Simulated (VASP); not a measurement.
A run of VASP 6.6.1 is set up as follows.

File INCAR:

```
  ALGO = Normal
  EDIFF = 1E-6
  ENCUT = 500
  GGA = PE
  GGA_COMPAT = False
  ISIF = 2
  ISMEAR = 0
  IVDW = 12
  LASPH = True
  LCHARG = False
  LREAL = False
  LWAVE = False
  NBANDS = 30
  NELM = 120
  PREC = Accurate
  SIGMA = 0.1
```

File KPOINTS:

```
k-points
0
Gamma
  4 4 4
```

File POSCAR:

```
As7P
1.0
    3.6850792078     -0.0014335388     -4.2896668516
    3.6841429747     -0.0037877189      4.2889578517
   -1.8381791137     -5.3807107169      0.0015862209
As P
7 1
Direct
    0.4181498266      0.4830962527      0.7720414793
    0.9043513455      0.9686911419      0.7742457917
    0.0304971060      0.5820393199      0.2257745568
    0.5283625641      0.0785110427      0.2157472115
    0.5836411234      0.5261410496      0.2248892605
    0.0866967059      0.0284493106      0.2272575033
    0.9681957583      0.4185960249      0.7729085482
    0.4801055702      0.9144758578      0.7871356486
```

Potentials or basis: VASP PAW PBE potentials, release 64 (As, P).

Launch:

```sh
$ cat potpaw_PBE.64/As/POTCAR potpaw_PBE.64/P/POTCAR > POTCAR
$ mpirun -np 1 vasp_std > vasp.out
```

Task: Predict the band gap on the k mesh.

Result: 0.38 eV (least direct gap 0.46 eV).

Task: What does it give for the largest force?

Result: 0.080 eV/Å.

Task: Estimate the pressure.

Result: 0.3 GPa.

Task: What does it give for the dispersion energy per atom?

Result: -0.412 eV.

Stress tensor (GPa, compression positive):
```
 0.40  0.00  0.00
 0.00  0.20 -0.03
 0.00 -0.03  0.35
```

A k mesh can miss the band edges.

The PBE+D3(BJ) single point behind this (8 atoms in its input) took 3 min on one MPI rank of Intel Xeon 8481C. The host was shared, so the time is rough.
